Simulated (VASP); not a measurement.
Crystal: Sn.

```
Sn
1.0
     0.00000    3.23334    3.23334
     3.23334    0.00000    3.23334
     3.23334    3.23334    0.00000
Sn
2
Direct
  0.75000 0.75000 0.75000
  0.50000 0.50000 0.50000
```

This isn't the form of Sn at room conditions, which is tetragonal (white tin).

```yaml
Program: VASP 6.6.1
Task: relaxation of cell and atoms
Functional: HSE06
Potentials_or_basis: VASP PAW PBE potentials, release 64 (Sn_d)
Cutoff: 600 eV
k_mesh: 4 × 4 × 4
Occupations: fermi-dirac, width 0.05 eV
Spin: no spin polarisation
```

At the start: pressure 2.4 GPa; volume 33.80 Å³/atom.

Q: Where does the relaxation end?

A: Over 3 steps the energy falls by 13.5 meV/atom and the volume is 35.63 Å³/atom (+5.4 %); space group Fd-3m (No. 227, to 0.1 Å) before and after.

The path:
| step | energy change (eV) | largest force (eV/Å) | pressure (GPa) | volume (Å³) |
| --- | --- | --- | --- | --- |
| 1 | 0.0000 | 0.0000 | 2.42 | 67.61 |
| 2 | -0.0230 | 0.0000 | -0.86 | 72.72 |
| 3 | -0.0271 | 0.0000 | -0.01 | 71.26 |

Final structure:
```yaml
crystal:
  lattice:
    - [0.00000, 3.29064, 3.29064]
    - [3.29064, 0.00000, 3.29064]
    - [3.29064, 3.29064, 0.00000]
  atoms:
    - { symbol: Sn, position: [0.75000, 0.75000, 0.75000] }
    - { symbol: Sn, position: [0.50000, 0.50000, 0.50000] }
```

Caveat: the k points lie up to 0.41 Å⁻¹ apart in the final cell; the PAW data sets were made with another functional, which shifts forces and pressure a little.

Run time: the HSE06 cell relaxation behind this (2 atoms in its input) needed 2.3 h (wall time) on one MPI rank of virtual AMD Turin. The command was `mpirun -np 1 vasp_std > vasp.out`. The host was shared with other jobs.
